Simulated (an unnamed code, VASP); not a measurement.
# GaBSb2: VASP beside the unnamed code

File POSCAR:

```
GaBSb2
1.0
    4.0725412184      0.0000000000      0.0000000000
    0.0000000000      4.0725412184      0.0000000000
    0.0000000000      0.0000000000      5.9141367592
B Sb Ga
1 2 1
Direct
    0.0000000000      0.0000000000      0.0000000000
    0.0000000000      0.5000000000      0.2172915758
    0.5000000000      0.0000000000      0.7827084242
    0.5000000000      0.5000000000      0.5000000000
```

Contents of INCAR.step1:

```
SYSTEM = GaBSb2
ALGO = Normal
EDIFF = 1E-5
ENCUT = 620
GGA = PE
GGA_COMPAT = .False.
ISMEAR = -1
LASPH = .True.
LCHARG = .False.
LREAL = .False.
LWAVE = .True.
NBANDS = 31
NELM = 120
PREC = Accurate
SIGMA = 0.02
```

Contents of INCAR.step2:

```
SYSTEM = GaBSb2
ALGO = Normal
EDIFF = 1E-6
ENCUT = 620
GGA_COMPAT = .False.
ISIF = 2
ISMEAR = -1
ISTART = 1
LASPH = .True.
LCHARG = .False.
LMIXTAU = .True.
LREAL = .False.
LWAVE = .False.
METAGGA = R2SCAN
NBANDS = 31
NELM = 120
PREC = Accurate
SIGMA = 0.02
```

File KPOINTS:

```
k-points
0
Gamma
  6 6 4
  0 0 0
```

Input for the unnamed code:

```yaml
crystal:
  lattice:
    - [4.0725412184, 0.0, 0.0]
    - [0.0, 4.0725412184, 0.0]
    - [0.0, 0.0, 5.9141367592]
  atoms:
    - { symbol: B, position: [0.0, 0.0, 0.0] }
    - { symbol: Sb, position: [0.0, 0.5, 0.2172915758] }
    - { symbol: Ga, position: [0.5, 0.5, 0.5] }
    - { symbol: Sb, position: [0.5, 0.0, 0.7827084242] }
kpoints:
  mp_grid: { grid: [6, 6, 4] }
hamiltonian:
  xc: r2scan
scf:
  occupations: { method: fermi_dirac, width: 0.02 }
  n_extra_bands: 5
output:
  forces: true
  stress: true
  eigenvalues: true
```

Alike in both runs: task single point; functional r2SCAN; k mesh 6 × 6 × 4; occupations fermi-dirac, width 0.02 eV; no spin polarisation.

|  | VASP | unnamed code |
| --- | --- | --- |
| version | VASP 6.6.1 | unnamed code |
| potentials or method | VASP PAW PBE potentials, release 64 (B, Sb_d_GW, Ga_d) | plane waves, PAW |
| plane-wave cutoff (eV) | 620 | 500 |
| valence electrons in the cell | 46 | 46 |

```tsv
	VASP	unnamed code	unnamed code less VASP
pressure (GPa)	-3.7	-3.7	+0.02
rms of the force components (eV/Å)	0.018	0.021	+0.0033
```

VASP's potentials were made for PBE, not for r2SCAN.

Spin-orbit coupling is off throughout.

How long it took:

- unnamed code: 7.8 s of wall time on 2 threads of an Arm Neoverse V2, started by `dft run input.yaml --threads 2 --pin off --max-ram 2764MiB --backend cpu --events-out ev --progress --plain --runs-dir out`.

Each run was timed once on a host shared with other jobs, which can slow it. A time includes anything else that the run computed. The unnamed code was a development build. These times show the scale of the cost.
